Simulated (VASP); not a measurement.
Write the native input for VASP 6.6.1 that does the following.

```
Task                   : single point
Functional             : PBE
Potentials or basis    : VASP PAW PBE potentials, release 64 (Co, Si)
Cutoff                 : 520 eV
k mesh                 : 12 × 12 × 7
Occupations            : fermi-dirac, width 0.08 eV
Spin                   : no spin polarisation
Dipole correction      : no
Further INCAR settings : ALGO = Normal; EDIFF = 1e-06; NBANDS = 21
```

The structure of CoSi (NiAs type) lies in POSCAR:

```
CoSi
1.0
    3.3804733338      0.0000000000      0.0000000000
   -1.6902366669      2.9275757838      0.0000000000
    0.0000000000      0.0000000000      5.0234783971
Co Si
2 2
Direct
    0.0000000000      0.0000000000      0.0000000000
    0.0000000000      0.0000000000      0.5000000000
    0.3333333333      0.6666666667      0.2500000000
    0.6666666667      0.3333333333      0.7500000000
```

These files were run (other wordings do the same):

INCAR

```
  PREC = Accurate
  ENCUT = 520
  EDIFF = 1E-6
  ISMEAR = -1
  SIGMA = 0.08
  LREAL = F
  LASPH = T
  NELM = 100
  ALGO = Normal
  ISIF = 2
  LWAVE = F
  LCHARG = T
  GGA = PE
  LELF = T
  LVHAR = T
  NBANDS = 21
```

KPOINTS

```
Automatic mesh
0
Gamma
  12 12 7
```

Potentials or basis: VASP PAW PBE potentials, release 64 (Co, Si).

Command:

```bash
$ cat potpaw_PBE.64/Co/POTCAR potpaw_PBE.64/Si/POTCAR > POTCAR
$ mpirun -np 1 vasp_std > vasp.out
```

It gave:

```yaml
Pressure: -0.3 GPa
Band_gap_on_the_k_mesh: zero (bands 13 and 14 overlap by 2.71 eV)
```

Caveat: the run has no spin polarisation.

Wall time 39 s on 1 thread of Intel(R) Xeon(R) 6975P-C (Granite Rapids), with other jobs on the host, peak memory 0.22 GiB.
